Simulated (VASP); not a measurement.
# Mn3Sb (Pm-3m) in VASP: further runs, part 2 of 2

VASP 6.6.1. Earlier steps stand in the parts before.

### 5 Single point, PBEsol, collinear spin, ferromagnetic start (12.46 Å³/atom)

This run uses another cell than the first one, of 12.46 Å³/atom.

INCAR reads:

```
PREC = Accurate
ENCUT = 520
EDIFF = 1E-6
ISMEAR = 0
SIGMA = 0.1
LREAL = F
LASPH = T
NELM = 150
ALGO = Fast
ISIF = 2
LWAVE = F
LCHARG = F
ISPIN = 2
MAGMOM = 2.16 2.16 2.16 0
LORBIT = 11
LMAXMIX = 4
GGA = PS
NBANDS = 34
```

KPOINTS reads:

```
Automatic mesh
0
Gamma
  12 12 12
```

POSCAR reads:

```
Mn3Sb
1.0
    3.6798172747      0.0000000000      0.0000000000
    0.0000000000      3.6798172747      0.0000000000
    0.0000000000      0.0000000000      3.6798172747
Mn Sb
3 1
Direct
    0.0000000000      0.5000000000      0.5000000000
    0.5000000000      0.0000000000      0.5000000000
    0.5000000000      0.5000000000      0.0000000000
    0.0000000000      0.0000000000      0.0000000000
```

Potentials or basis: VASP PAW PBE potentials, release 64 (Mn_pv, Sb).

Started as:

```bash
$ cat potpaw_PBE.64/Mn_pv/POTCAR potpaw_PBE.64/Sb/POTCAR > POTCAR
$ mpirun -np 1 vasp_std > vasp.out
```

OUTCAR:

```text
PREC = Accurate
   ENCUT = 520
   EDIFF = 1E-6
   ISMEAR = 0
   LREAL = F
   LASPH = T
   NELM = 150
   ISIF = 2
   ISPIN = 2
   LORBIT = 11
   GGA = PS

 ion  position               nearest neighbor table
   1  0.000  0.500  0.500-   2 2.60   3 2.60   4 2.60   3 2.60   4 2.60   2 2.60   4 2.60   4 2.60
                             2 2.60   3 2.60   3 2.60   2 2.60
   2  0.500  0.000  0.500-   1 2.60   3 2.60   4 2.60   3 2.60   4 2.60   1 2.60   3 2.60   3 2.60
                             1 2.60   4 2.60   4 2.60   1 2.60
[... 2014 lines left out ...]
     3.679817275  0.000000000  0.000000000     0.271752624  0.000000000  0.000000000
     0.000000000  3.679817275  0.000000000     0.000000000  0.271752624  0.000000000
     0.000000000  0.000000000  3.679817275     0.000000000  0.000000000  0.271752624

 POSITION                                       TOTAL-FORCE (eV/Angst)
 -----------------------------------------------------------------------------------
      0.00000      1.83991      1.83991         0.000000      0.000000      0.000000
      1.83991      0.00000      1.83991         0.000000      0.000000      0.000000
      1.83991      1.83991      0.00000         0.000000      0.000000      0.000000
      0.00000      0.00000      0.00000         0.000000      0.000000      0.000000
 -----------------------------------------------------------------------------------
    total drift:                                0.000000      0.000000      0.000000

  FREE ENERGIE OF THE ION-ELECTRON SYSTEM (eV)
  ---------------------------------------------------
  free  energy   TOTEN  =       -33.1859931022 eV

  energy  without entropy=      -33.1793175130  energy(sigma->0) =      -33.18265531

 total charge

# of ion       s       p       d       tot
------------------------------------------
    1        0.352   6.358   5.221  11.931
    2        0.352   6.358   5.221  11.931
    3        0.352   6.358   5.221  11.931
    4        1.068   1.450   0.156   2.674
--------------------------------------------------
tot          2.126  20.523  15.819  38.467

 magnetization (x)

# of ion       s       p       d       tot
------------------------------------------
    1        0.008   0.020   1.892   1.920
    2        0.008   0.020   1.892   1.920
    3        0.008   0.020   1.892   1.920
    4       -0.000  -0.100   0.026  -0.075
--------------------------------------------------
tot          0.023  -0.040   5.703   5.686
```

OSZICAR:

```text
N       E                     dE             d eps       ncg     rms          rms(c)
DAV:   1     0.503838730972E+03    0.50384E+03   -0.23575E+04 11648   0.160E+03
DAV:   2    -0.756489998650E+01   -0.51140E+03   -0.48772E+03 11498   0.472E+02
DAV:   3    -0.361988752311E+02   -0.28634E+02   -0.27718E+02 12448   0.127E+02
DAV:   4    -0.367050643949E+02   -0.50619E+00   -0.50525E+00 12384   0.172E+01
DAV:   5    -0.367166763279E+02   -0.11612E-01   -0.11611E-01 12746   0.259E+00    0.234E+01
RMM:   6    -0.338987255944E+02    0.28180E+01   -0.24734E+01 12056   0.363E+01    0.114E+01
RMM:   7    -0.332502871459E+02    0.64844E+00   -0.24632E+00 11780   0.116E+01    0.546E+00
RMM:   8    -0.332040703286E+02    0.46217E-01   -0.10842E-01 12017   0.188E+00    0.265E+00
RMM:   9    -0.331869009721E+02    0.17169E-01   -0.33418E-02 12387   0.108E+00    0.599E-01
RMM:  10    -0.331860372737E+02    0.86370E-03   -0.50862E-03 12447   0.597E-01    0.258E-01
RMM:  11    -0.331859726158E+02    0.64658E-04   -0.15444E-03 13496   0.288E-01    0.118E-01
RMM:  12    -0.331859854555E+02   -0.12840E-04   -0.29958E-04 13034   0.135E-01    0.657E-02
RMM:  13    -0.331859931632E+02   -0.77076E-05   -0.84901E-05 13011   0.597E-02    0.323E-02
RMM:  14    -0.331859925387E+02    0.62443E-06   -0.10510E-05 12258   0.235E-02    0.649E-03
RMM:  15    -0.331859931022E+02   -0.56341E-06   -0.27386E-06  8777   0.113E-02
   1 F= -.33185993E+02 E0= -.33182655E+02  d E =-.667559E-02  mag=     5.8607
```

stdout:

```text
POSCAR found type information on POSCAR MnSb
 POSCAR found :  2 types and       4 ions
 scaLAPACK will be used
 -----------------------------------------------------------------------------
|                                                                             |
|                                                                             |
|     You enforced a specific xc type in the INCAR file but a different       |
|     I HOPE YOU KNOW WHAT YOU ARE DOING!                                     |
|                                                                             |
 -----------------------------------------------------------------------------

 LDA part: xc-table for (Slater+PW92), standard interpolation
 POSCAR, INCAR and KPOINTS ok, starting setup
 FFT: planning ... GRIDC
 FFT: planning ... GRID_SOFT
 FFT: planning ... GRID
 WAVECAR not read
 entering main loop
```

It took 6.5 min on 1 thread of Intel Xeon Platinum 8259CL at 2.50GHz (Skylake/Cascade Lake), shared host; peak memory 0.32 GiB.

Results:

```
Free energy                                           : -33.1860 eV
Pressure                                              : 14.6 GPa
Net moment                                            : 5.86 μB per cell
Site moments                                          : Mn +1.92; Sb -0.07 μB
Valence electrons inside the program's atomic spheres : Mn 11.93; Sb 2.67
```

Levels at points of the mesh, in eV from the Fermi level:
Spin up:
```csv
k point,band 22,band 23,band 24,band 25,band 26,band 27,band 28,band 29
"(0.00, 0.00, 0.00)",-1.20,-0.22,-0.22,0.50,1.10,1.10,1.10,4.24
"(0.50, 0.00, 0.00)",-0.85,-0.85,-0.85,-0.09,1.10,3.40,3.40,4.39
"(0.50, 0.50, 0.00)",-1.15,-1.14,-0.94,-0.77,-0.17,1.47,1.47,5.56
"(0.50, 0.50, 0.50)",-1.23,-0.94,-0.94,-0.27,0.73,0.73,0.73,1.02
```
Spin down:
```tsv
k point	band 17	band 18	band 19	band 20	band 21	band 22
(0.00, 0.00, 0.00)	-1.64	-1.64	-1.64	0.81	0.81	0.81
(0.50, 0.00, 0.00)	-0.60	-0.60	-0.25	0.18	0.70	0.70
(0.50, 0.50, 0.00)	-1.29	-0.45	-0.45	0.51	0.78	0.86
(0.50, 0.50, 0.50)	-0.43	-0.43	-0.43	0.09	1.05	1.05
```

Caveat: the cell stands under pressure; the PAW data sets were made with another functional, which shifts forces and pressure a little; spin-orbit coupling is left out, which moves the levels of the heavy elements; the run started ferromagnetic, and an antiferromagnetic order may lie lower in energy.

### 6 Summary

```csv
task,spin,cell,k mesh,cutoff (eV),gap on the mesh (eV),pressure (GPa),moment (μB)
single point,"collinear, ferromagnetic start","a = 3.830 Å, 4 atoms",12 × 12 × 12,520,none,-9.6,6.11
single point,collinear,"a = 3.758 Å, 4 atoms",6 × 6 × 6,520,none,0.3,6.02
relaxation of cell and atoms,collinear,"relaxed from a = 4.002 Å, 4 atoms",6 × 6 × 6,600,none,0.0,6.02
single point,"collinear, ferromagnetic start","a = 3.680 Å, 4 atoms",12 × 12 × 12,520,none,14.6,5.86
```

Alike in all rows: level PBEsol; potentials or basis VASP PAW PBE potentials, release 64 (Mn_pv, Sb); smearing gaussian 0.1 eV.

Caveats: the PAW data sets were made with another functional, which shifts forces and pressure a little; spin-orbit coupling is left out, which moves the levels of the heavy elements; the run started ferromagnetic, and an antiferromagnetic order may lie lower in energy (at least some runs); the cell stands under tension (at least some runs); the volume moved by over 15 % at a fixed basis, so the end points are rough (at least some runs); the cell stands under pressure (at least some runs).

Total energies depend on the potentials used, so only differences within one code and one set of settings carry meaning.
